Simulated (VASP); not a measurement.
A run of VASP 6.6.1 is set up as follows.

The input INCAR:

```
ALGO = Normal
EDIFF = 1E-6
EDIFFG = -0.01
ENCUT = 600
GGA = PE
IBRION = 2
ISIF = 3
ISMEAR = 0
KPAR = 2
LASPH = T
LCHARG = F
LREAL = F
LWAVE = F
NELM = 60
NSW = 100
PREC = Accurate
SIGMA = 0.02
```

The input KPOINTS:

```
k-points
0
Gamma
  8 8 8
```

File POSCAR:

```
HfZrSe4
1.0
   -2.8464624413      2.8464624413      6.6832197511
    2.8464624413     -2.8464624413      6.6832197511
    2.8464624413      2.8464624413     -6.6832197511
Zr Hf Se
1 1 4
Direct
    0.5000000000      0.5000000000      0.0000000000
    0.0000000000      0.0000000000      0.0000000000
    0.1317879127      0.1317879127      0.4959810695
    0.8682120873      0.3641931568      0.0000000000
    0.3641931568      0.8682120873      0.0000000000
    0.6358068432      0.6358068432      0.5040189305
```

Potentials or basis: VASP PAW PBE potentials, release 64 (Zr_sv, Hf_pv, Se).

Run with:

```bash
$ cat potpaw_PBE.64/Zr_sv/POTCAR potpaw_PBE.64/Hf_pv/POTCAR potpaw_PBE.64/Se/POTCAR > POTCAR
$ mpirun -np 2 vasp_std > vasp.out
```

Predict the relaxed cell.

a = 7.806 Å, b = 7.806 Å, c = 7.806 Å, α = 137.22°, β = 137.22°, γ = 62.09°.

What does it give for the band gap on the k mesh?

1.58 eV (least direct gap 1.69 eV).

Final structure:
```cif
data_structure
_symmetry_space_group_name_H-M 'P 1'
_symmetry_Int_Tables_number 1
_cell_length_a 7.8059
_cell_length_b 7.8059
_cell_length_c 7.8059
_cell_angle_alpha 137.223
_cell_angle_beta 137.223
_cell_angle_gamma 62.095
_cell_volume 216.78
loop_
_atom_site_label
_atom_site_type_symbol
_atom_site_fract_x
_atom_site_fract_y
_atom_site_fract_z
_atom_site_occupancy
Zr1 Zr 0.50000 0.50000 0.00000 1
Hf1 Hf 0.00000 0.00000 0.00000 1
Se1 Se 0.13192 0.13192 0.49622 1
Se2 Se 0.86808 0.36430 0.00000 1
Se3 Se 0.36430 0.86808 0.00000 1
Se4 Se 0.63570 0.63570 0.50378 1
```

Caveat: spin-orbit coupling is left out, which moves the levels of the heavy elements. A k mesh can miss the band edges.

Timing: the PBE cell relaxation behind this (6 atoms in its input) took 12 min on 2 MPI ranks of Intel Xeon 6975P-C (Granite Rapids). The host was shared, so the time is rough.
